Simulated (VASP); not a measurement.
Write the native input for VASP 6.6.1 that does the following.

```yaml
Task: single point
Functional: r2SCAN
Potentials_or_basis: VASP PAW PBE potentials, release 64 (Mg, O)
Cutoff: 660 eV
k_mesh: 10 × 10 × 10
Occupations: gaussian, width 0.01 eV
Spin: no spin polarisation
Dipole_correction: no
Further_INCAR_settings: ALGO = Normal; EDIFF = 1e-06; NBANDS = 14
```

MgO2:

```
Mg O
1.0
     1.60476    0.92651    3.49398
    -1.60476    0.92651    3.49398
     0.00000   -1.85302    3.49398
Mg O
1 2
Direct
  0.00000 0.00000 0.00000
  0.57121 0.57121 0.57121
  0.42879 0.42879 0.42879
```

One way to write it, as run:

POSCAR

```
MgO2
1.0
    1.6047610160      0.9265092046      3.4939788749
   -1.6047610160      0.9265092046      3.4939788749
    0.0000000000     -1.8530184092      3.4939788749
Mg O
1 2
Direct
    0.0000000000      0.0000000000      0.0000000000
    0.5712140000      0.5712140000      0.5712140000
    0.4287860000      0.4287860000      0.4287860000
```

INCAR.step1

```
SYSTEM = MgO2
PREC = Accurate ; ENCUT = 660
ISMEAR = 0 ; SIGMA = 0.01
LREAL = .False. ; LASPH = .True.
NELM = 120 ; NBANDS = 14
GGA = PE ; ALGO = Normal
EDIFF = 1E-5 ; LWAVE = .True.
LCHARG = .False. ; GGA_COMPAT = .False.
```

INCAR.step2

```
SYSTEM = MgO2
PREC = Accurate ; ENCUT = 660
EDIFF = 1E-6 ; ISMEAR = 0
SIGMA = 0.01 ; LREAL = .False.
LASPH = .True. ; NELM = 120
ALGO = Normal ; ISIF = 2
LWAVE = .False. ; LCHARG = .False.
METAGGA = R2SCAN ; LMIXTAU = .True.
NBANDS = 14 ; ISTART = 1
GGA_COMPAT = .False.
```

KPOINTS

```
regular mesh
0
Gamma
  10 10 10
  0 0 0
```

Potentials or basis: VASP PAW PBE potentials, release 64 (Mg, O).

Command:

```sh
$ cat potpaw_PBE.64/Mg/POTCAR potpaw_PBE.64/O/POTCAR > POTCAR
$ cp INCAR.step1 INCAR
$ mpirun -np 1 vasp_std > vasp.out
$ cp INCAR.step2 INCAR
$ mpirun -np 1 vasp_std > vasp.out
```

Results of the run:

- Pressure: -6.0 GPa
- Largest force: 0.026 eV/Å
- Band gap on the k mesh: 2.92 eV

Caveat: the cell stands under tension; the PAW data sets were made with another functional, which shifts forces and pressure a little.

Wall time 4.6 min on 1 thread of Intel(R) Xeon(R) Processor (Emerald Rapids), on a shared host, peak memory 0.26 GiB.
